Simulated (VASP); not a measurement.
# WSe2 in VASP: single point with PBE+D3(BJ)

Aim: the single point of WSe2 with PBE+D3(BJ).

All numbers are computed with VASP 6.6.1; they aren't measurements. Logs are shortened: lines on timing, memory, paths and dates and some standing lists are left out, and cuts for length are marked.

## 1. The cell of the first run

The cell holds a slab with vacuum, 3 atoms: a = 3.227 Å, b = 3.227 Å, c = 24.054 Å, α = 90.00°, β = 90.00°, γ = 120.00°.

## 2. Single point, PBE+D3(BJ)

Contents of INCAR:

```
PREC     = Accurate       # precision mode
ENCUT    = 400            # plane-wave cutoff, eV
EDIFF    = 1E-6           # SCF threshold, eV
ISMEAR   = 0              # smearing method
SIGMA    = 0.1            # smearing width, eV
LREAL    = False          # projectors in reciprocal space
LASPH    = True           # aspherical terms in the spheres
NELM     = 120            # most SCF steps
ALGO     = Normal         # electronic algorithm
ISIF     = 2              # what is computed and relaxed
LWAVE    = False          # write WAVECAR
LCHARG   = False          # write CHGCAR
LDIPOL   = True         
IDIPOL   = 3            
DIPOL    = 0.5 0.5 0.527
GGA      = PE             # functional
IVDW     = 12             # dispersion correction
NBANDS   = 20             # bands
GGA_COMPAT= False        
NELMDL   = -8
```

Contents of KPOINTS:

```
Automatic mesh
0
Gamma
  12 12 1
```

Contents of POSCAR:

```
WSe2
1.0
    3.2272148145      0.0000000000      0.0000000000
   -1.6136074073      2.7948500129      0.0000000000
    0.0000000000      0.0000000000     24.0544432358
W Se
1 2
Direct
    0.6666666667      1.3333333333      0.5267254928
    0.3333333333      0.6666666667      0.5967480974
    0.3333333333      0.6666666667      0.4567028882
```

Potentials or basis: VASP PAW PBE potentials, release 64 (W_sv, Se).

On the command line:

```console
cat potpaw_PBE.64/W_sv/POTCAR potpaw_PBE.64/Se/POTCAR > POTCAR
mpirun -np 1 vasp_std > vasp.out
```

OUTCAR:

```text
PREC = Accurate
   ENCUT = 400
   EDIFF = 1E-6
   ISMEAR = 0
   LREAL = False
   LASPH = True
   NELM = 120
   ISIF = 2
   GGA = PE
   IVDW = 12
   NELMDL = -8
 IVDW          = 12

 ion  position               nearest neighbor table
   1  0.667  0.333  0.527-   3 2.51   2 2.51   3 2.51   2 2.51   3 2.51   2 2.51
   2  0.333  0.667  0.597-   1 2.51   1 2.51   1 2.51
   3  0.333  0.667  0.457-   1 2.51   1 2.51   1 2.51

  LATTYP: Found a hexagonal cell.
 ALAT       =     3.2272148145
 C/A-ratio  =     7.4536232071

  Lattice vectors:

 A1 = (   3.2272148145,   0.0000000000,   0.0000000000)
 A2 = (  -1.6136074073,   2.7948500129,   0.0000000000)
 A3 = (   0.0000000000,   0.0000000000,  24.0544432358)

Analysis of symmetry for initial positions (statically):
=====================================================================
 Subroutine PRICEL returns:
 Original cell was already a primitive cell.

 Routine SETGRP: Setting up the symmetry group for a
 hexagonal supercell.

 Subroutine GETGRP returns: Found 12 space group operations
 (whereof  6 operations were pure point group operations)
 out of a pool of 24 trial point group operations.

The static configuration has the point symmetry C_3v.
 The point group associated with its full space group is D_3h.

Analysis of symmetry for dynamics (positions and initial velocities):
=====================================================================
 Subroutine PRICEL returns:
 Original cell was already a primitive cell.

 Routine SETGRP: Setting up the symmetry group for a
 hexagonal supercell.

 Subroutine GETGRP returns: Found 12 space group operations
 (whereof  6 operations were pure point group operations)
 out of a pool of 24 trial point group operations.

The dynamic configuration has the point symmetry C_3v.
 The point group associated with its full space group is D_3h.

 Subroutine INISYM returns: Found 12 space group operations
 (whereof  6 operations are pure point group operations),
 and found     1 'primitive' translations

----------------------------------------------------------------------------------------

                                     Primitive cell

  volume of cell :     216.9610

  direct lattice vectors                    reciprocal lattice vectors
     3.227214814  0.000000000  0.000000000     0.309864715  0.178900477  0.000000000
    -1.613607407  2.794850013  0.000000000     0.000000000  0.357800954  0.000000000
     0.000000000  0.000000000 24.054443236     0.000000000  0.000000000  0.041572361

  length of vectors
     3.227214814  3.227214815 24.054443236     0.357800954  0.357800954  0.041572361

  position of ions in fractional coordinates (direct lattice)
     0.666666667  0.333333333  0.526725493
     0.333333333  0.666666667  0.596748097
     0.333333333  0.666666667  0.456702888

  ion indices of the primitive-cell ions
   primitive index   ion index
                 1           1
                 2           2
                 3           3

----------------------------------------------------------------------------------------

 KPOINTS: Automatic mesh

Automatic generation of k-mesh.
 Grid dimensions read from file:
 generate k-points for:   12   12    1

 Generating k-lattice:

  Cartesian coordinates                     Fractional coordinates (reciprocal lattice)
     0.025822060  0.014908373  0.000000000     0.083333333  0.000000000  0.000000000
     0.000000000  0.029816746  0.000000000     0.000000000  0.083333333  0.000000000
     0.000000000  0.000000000  0.041572361     0.000000000  0.000000000  1.000000000

  Length of vectors
     0.029816746  0.029816746  0.041572361

  Shift w.r.t. Gamma in fractional coordinates (k-lattice)
     0.000000000  0.000000000  0.000000000

 Subroutine IBZKPT returns following result:
 ===========================================

 Found     19 irreducible k-points:

 Following reciprocal coordinates:
            Coordinates               Weight
  0.000000  0.000000  0.000000      1.000000
  0.083333  0.000000  0.000000      6.000000
  0.166667 -0.000000  0.000000      6.000000
  0.250000  0.000000  0.000000      6.000000
  0.333333 -0.000000  0.000000      6.000000
  0.416667 -0.000000  0.000000      6.000000
[... 11 lines left out ...]
  0.333333  0.250000  0.000000     12.000000
  0.333333  0.333333  0.000000      2.000000
   k-points           NKPTS =     19   k-points in BZ     NKDIM =     19   number of bands    NBANDS=     20
   number of dos      NEDOS =    301   number of ions     NIONS =      3
   total plane-waves  NPLWV =  92160
   dimension x,y,z NGX =    24 NGY =   24 NGZ =  160
   dimension x,y,z NGXF=    48 NGYF=   48 NGZF=  320
   ions per type =               1   2
   NGX,Y,Z   is equivalent  to a cutoff of  12.36, 12.36, 11.06 a.u.
   NGXF,Y,Z  is equivalent  to a cutoff of  24.73, 24.73, 22.12 a.u.
 SYSTEM =  unknown system
   PREC   = accura    normal or accurate (medium, high low for compatibility)
   ISTART =      0    job   : 0-new  1-cont  2-samecut
   ICHARG =      2    charge: 1-file 2-atom 10-const
   ISPIN  =      1    spin polarized calculation?
   LNONCOLLINEAR =      F non collinear calculations
   LSORBIT =      F    spin-orbit coupling
   LASPH  =      T    aspherical Exc in radial PAW
   ENCUT  =  400.0 eV  29.40 Ry    5.42 a.u.   5.26  5.26 39.23*2*pi/ulx,y,z
   NELM   =    120;   NELMIN=  2; NELMDL= -8     # of ELM steps
   EDIFF  = 0.1E-05   stopping-criterion for ELM
   LREAL  =      F    real-space projection
   EDIFFG = 0.1E-04   stopping-criterion for IOM
   NSW    =      0    number of steps for IOM
   IBRION =     -1    ionic relax: 0-MD 1-quasi-New 2-CG
   NFREE  =      0    steps in history (QN), initial steepest desc. (CG)
   ISIF   =      2    stress and relaxation
   ISYM   =      2    0-nonsym 1-usesym 2-fastsym
   POTIM  = 0.5000    time-step for ionic-motion
   TEBEG  =    0.0;   TEEND  =   0.0 temperature during run
   PSTRESS=    0.0 pullay stress
   NELECT =      26.0000    total number of electrons
   NUPDOWN=      -1.0000    fix difference up-down
   EMIN   =  10.00;   EMAX   =-10.00  energy-range for DOS
   EFERMI =   0.00;   METHOD = LEGACY
   ISMEAR =     0;   SIGMA  =   0.10  broadening in eV -4-tet -1-fermi 0-gaus
   EFERMI_NEDOS =   21; number of points for ismear=-14 and -15
   IALGO  =     38    algorithm
   IMIX   =      4    mixing-type and parameters
     AMIX     =   0.40;   BMIX     =  1.00
     AMIX_MAG =   1.60;   BMIX_MAG =  1.00
  volume/ion in A,a.u.               =      72.32       488.04
  Fermi-wavevector in a.u.,A,eV,Ry     =   0.807121  1.525238  8.863441  0.651445
  Thomas-Fermi vector in A             =   1.915681
   LORBIT       =      0    0 simple, 1 ext, 2 COOP (PROOUT), +10 PAW based schemes
   GGA     = PE    functional components
   LHFCALC =     F    Hartree Fock is set to
   AEXX    =    0.0000 exact exchange contribution
   IVDW    =    12    specifies the selected vdW correction
   LEPSILON=     F    determine dielectric tensor
   LRPA    =     F    only Hartree local field effects (RPA)
 non-spin polarized calculation
 Gauss-broadening in eV      SIGMA  =   0.10
  energy-cutoff  :      400.00
  volume of cell :      216.96
 maximum number of plane-waves:      3980
 NGX is ok and might be reduce to    24
   NGX = 11   NGY = 11   NGZ = 79

 dipolmoment           0.000000      0.000000     -0.000017 electrons x Angstroem

 number of electron      26.0000007 magnetization

 dipolmoment           0.000000      0.000000      0.000001 electrons x Angstroem

 Free energy of the ion-electron system (eV)
  ---------------------------------------------------
  ext. energy  EPLUGINS =         0.00000000
  ---------------------------------------------------
  free energy    TOTEN  =       -21.53088597 eV

  energy without entropy =      -21.53088597  energy(sigma->0) =      -21.53088597

 E-fermi :  -1.5000     XC(G=0):  -3.4153

 val. band max:       -1.9490354446   @ k =   0.3333   0.3333   0.0000
 cond. band min:      -0.3124937879   @ k =   0.1667   0.1667   0.0000
 fundamental gap:      1.6365416567
 Fermi energy:        -1.4999531661

 k-point     1 :       0.0000    0.0000    0.0000
  band No.  band energies     occupation
      1     -75.8905      2.00000
      2     -40.1863      2.00000
      3     -39.9967      2.00000
      4     -39.9967      2.00000
      5     -16.9961      2.00000
      6     -15.7036      2.00000
[... 12 lines left out ...]
     19       2.6988      0.00000
     20       3.1907      0.00000

 k-point     2 :       0.0833    0.0000    0.0000
  band No.  band energies     occupation
      1     -75.8895      2.00000
      2     -40.1825      2.00000
      3     -40.0163      2.00000
      4     -40.0013      2.00000
      5     -16.8824      2.00000
      6     -15.6451      2.00000
[... 12 lines left out ...]
     19       2.8458      0.00000
     20       3.3782      0.00000

 k-point     3 :       0.1667   -0.0000    0.0000
  band No.  band energies     occupation
      1     -75.8870      2.00000
      2     -40.1722      2.00000
      3     -40.0694      2.00000
      4     -40.0137      2.00000
      5     -16.5556      2.00000
      6     -15.4774      2.00000
[... 12 lines left out ...]
     19       3.2587      0.00000
     20       3.7993      0.00000

 k-point     4 :       0.2500    0.0000    0.0000
  band No.  band energies     occupation
      1     -75.8836      2.00000
      2     -40.1582      2.00000
      3     -40.1411      2.00000
      4     -40.0306      2.00000
      5     -16.0609      2.00000
      6     -15.2260      2.00000
[... 314 lines left out ...]
 k-point    18 :       0.3333    0.2500    0.0000
  band No.  band energies     occupation
      1     -75.8754      2.00000
      2     -40.2327      2.00000
      3     -40.1470      2.00000
      4     -40.1248      2.00000
      5     -14.5383      2.00000
      6     -14.4617      2.00000
[... 12 lines left out ...]
     19       5.3204      0.00000
     20       6.4997      0.00000

 k-point    19 :       0.3333    0.3333    0.0000
  band No.  band energies     occupation
      1     -75.8750      2.00000
      2     -40.2099      2.00000
      3     -40.1818      2.00000
      4     -40.1229      2.00000
      5     -14.4359      2.00000
      6     -14.4059      2.00000
[... 12 lines left out ...]
     19       4.7300      0.00000
     20       6.7542      0.00000

------------------------ aborting loop because EDIFF is reached ----------------------------------------

 vacuum level on the upper side and lower side of the slab       (xc-potential included)        -0.008        -0.008

 Edisp (eV)   -1.05050

 E8    (eV) :    -0.4988

  FORCE on cell =-STRESS in cart. coord.  units (eV):
  Direction    XX          YY          ZZ          XY          YZ          ZX
  --------------------------------------------------------------------------------------
  -------------------------------------------------------------------------------------
  Total       2.21880     2.21880     1.52911    -0.00000    -0.00000     0.00000
  in kB      16.38499    16.38499    11.29192    -0.00000    -0.00000     0.00000
  external pressure =       14.69 kB  Pullay stress =        0.00 kB

 VOLUME and BASIS-vectors are now :
 -----------------------------------------------------------------------------
  energy-cutoff  :      400.00
  volume of cell :      216.96
      direct lattice vectors                 reciprocal lattice vectors
     3.227214814  0.000000000  0.000000000     0.309864715  0.178900477  0.000000000
    -1.613607407  2.794850013  0.000000000     0.000000000  0.357800954  0.000000000
     0.000000000  0.000000000 24.054443236     0.000000000  0.000000000  0.041572361

 POSITION                                       TOTAL-FORCE (eV/Angst)
 -----------------------------------------------------------------------------------
      1.61361      0.93162     12.67009        -0.000000      0.000000     -0.000000
     -0.00000      1.86323     14.35444         0.000000     -0.000000      0.462877
     -0.00000      1.86323     10.98573         0.000000     -0.000000     -0.462877
 -----------------------------------------------------------------------------------
    total drift:                               -0.000000      0.000000      0.000031

  FREE ENERGIE OF THE ION-ELECTRON SYSTEM (eV)
  ---------------------------------------------------
  free  energy   TOTEN  =       -22.5813874361 eV

  energy  without entropy=      -22.5813874361  energy(sigma->0) =      -22.58138744

 vacuum level on the upper side and lower side of the slab         3.023         3.024
```

It took 2.4 min on 1 thread of AMD EPYC 7R43 (Zen 3), shared host; peak memory 0.26 GiB.

What came out:

| Property | Result |
| --- | --- |
| Free energy | -22.5814 eV |
| Largest force | 0.463 eV/Å |
| Band gap on the k mesh | 1.64 eV (least direct gap 1.87 eV) |
| Dispersion energy per atom | -0.350 eV |

Forces in eV/Å, atoms in the order of the input:
```
W    0.000  0.000  0.000
Se   0.000  0.000  0.463
Se   0.000  0.000 -0.463
```

Levels at points of the mesh, in eV from the valence-band top:
```csv
k point,band 10,band 11,band 12,band 13,band 14,band 15,band 16,band 17
"(0.00, 0.00, 0.00)",-2.27,-1.08,-1.08,-0.57,3.18,3.18,3.35,3.35
"(0.50, 0.00, 0.00)",-2.98,-2.31,-1.07,-0.75,2.71,2.94,3.81,4.60
```

Caveat: spin-orbit coupling is left out, which moves the levels of the heavy elements.
